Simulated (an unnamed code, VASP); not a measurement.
ZnSn2N2 in VASP and in the unnamed code

INCAR

```
PREC = Accurate
ENCUT = 600
EDIFF = 1E-6
ISMEAR = 0
SIGMA = 0.1
LREAL = False
LASPH = True
NELM = 100
ALGO = Normal
ISIF = 3
LWAVE = False
LCHARG = False
GGA = PE
IBRION = 2
NSW = 90
EDIFFG = -0.04
```

File KPOINTS:

```
Automatic mesh
0
Gamma
  6 6 2
```

Contents of POSCAR:

```
ZnSn2N2
1.0
    2.3532230300     -2.4090329600      0.0000000000
    2.3532230300      2.4090329600      0.0000000000
    0.0000000000      0.0000000000      7.7452531100
Zn Sn N
1 2 2
Direct
    0.5000000000      0.5000000000      0.0000000000
    0.0000000000      0.0000000000      0.5000000000
    0.5000000000      0.5000000000      0.5000000000
    0.8479291700      0.1520708300      0.0000000000
    0.1520708300      0.8479291700      0.0000000000
```

Input for the unnamed code:

```yaml
crystal:
  lattice:
    - [2.35322303, -2.40903296, 0.0]
    - [2.35322303, 2.40903296, 0.0]
    - [0.0, 0.0, 7.74525311]
  atoms:
    - { symbol: Zn, position: [0.5, 0.5, 0.0] }
    - { symbol: Sn, position: [0.0, 0.0, 0.5] }
    - { symbol: Sn, position: [0.5, 0.5, 0.5] }
    - { symbol: "N", position: [0.84792917, 0.15207083, 0.0] }
    - { symbol: "N", position: [0.15207083, 0.84792917, 0.0] }
basis:
  ecutwfc: 420
kpoints:
  mp_grid: { grid: [6, 6, 2] }
hamiltonian:
  xc: pbe
scf:
  occupations: { method: gaussian, width: 0.1 }
  lower_state_search: "off"
output:
  forces: true
  stress: true
  eigenvalues: true
relax:
  adjacent_minimum: "off"
  f_tol: 0.04
  max_steps: 70
  cell: { stress_tol: 0.4 }
```

Alike in both runs: task relaxation of cell and atoms; functional PBE; k mesh 6 × 6 × 2; occupations gaussian, width 0.1 eV; no spin polarisation.

|  | VASP | unnamed code |
| --- | --- | --- |
| version | VASP 6.6.1 | unnamed code |
| potentials or method | VASP PAW PBE potentials, release 64 (Zn, Sn_d, N), cutoff 600 eV | scalar-relativistic, plane waves, PAW |
| valence electrons in the cell | 50 | 50 |

```csv
,VASP,unnamed code,unnamed code less VASP
"gap on the k mesh at the Fermi level, each at its own relaxed structure (eV)",none,none,-
relaxed volume (Å³/atom),23.53,25.57,+2.031
relaxed length of the cell vector where the two differ most in proportion (Å),4.442,4.606,+0.1643
```

A gap of «none» marks a metal or a gap that the smearing closes. One of these differences is far larger than is usual between the two programs; its cause wasn't traced.

The k mesh is coarse, so the values compare programs but aren't converged. Noted on VASP's run: the volume moved by over 15 %.

Run times:

- unnamed code: 141 s of wall time on 1 thread of an Arm Neoverse V1, started by `dft run input.yaml --threads 1 --pin off --max-ram 2560MiB --backend cpu --events-out ev --progress --plain --runs-dir out`.

Each run was timed once on a host shared with other jobs, which can slow it. The unnamed code's time covers its whole relaxation, of 21 steps. The unnamed code was a development build. These times show the scale of the cost.
